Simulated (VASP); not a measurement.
**CsPbCl3: single point with PBEsol**

CsPbCl3:

```
Pb Cs Cl
1.0
     4.98867    0.00000    0.00000
     0.00000    4.98867    0.00000
     0.00000    0.00000    4.98867
Pb Cs Cl
1 1 3
Cartesian
  2.4943 2.4943 2.4943
  0.0000 0.0000 0.0000
  2.4943 0.0000 2.4943
  0.0000 2.4943 2.4943
  2.4943 2.4943 0.0000
```

```json
{
 "Program": "VASP 6.6.1",
 "Task": "single point",
 "Functional": "PBEsol",
 "Potentials or basis": "VASP PAW PBE potentials, release 64 (Pb_d, Cs_sv, Cl)",
 "Cutoff": "520 eV",
 "k mesh": "5 × 5 × 5",
 "Occupations": "fermi-dirac, width 0.05 eV",
 "Spin": "no spin polarisation"
}
```

```
Pressure               : 20.0 GPa
Band gap on the k mesh : 1.82 eV
```

Levels at points of the mesh, in eV from the valence-band top:
| k point | band 18 | band 19 | band 20 | band 21 | band 22 | band 23 | band 24 | band 25 | band 26 | band 27 |
| --- | --- | --- | --- | --- | --- | --- | --- | --- | --- | --- |
| (0.00, 0.00, 0.00) | -4.63 | -4.63 | -4.21 | -4.21 | -4.21 | 2.31 | 2.31 | 2.46 | 3.46 | 3.46 |

Wall time 48 s on 1 thread of AMD EPYC 7R43 64-Core Processor (Zen 3), with other jobs on the host, peak memory 0.22 GiB.

Caveat: the cell stands under pressure; the PAW data sets were made with another functional, which shifts forces and pressure a little; spin-orbit coupling is left out, which moves the levels of the heavy elements; an odd mesh through Γ misses points on the zone boundary, where band edges can lie.
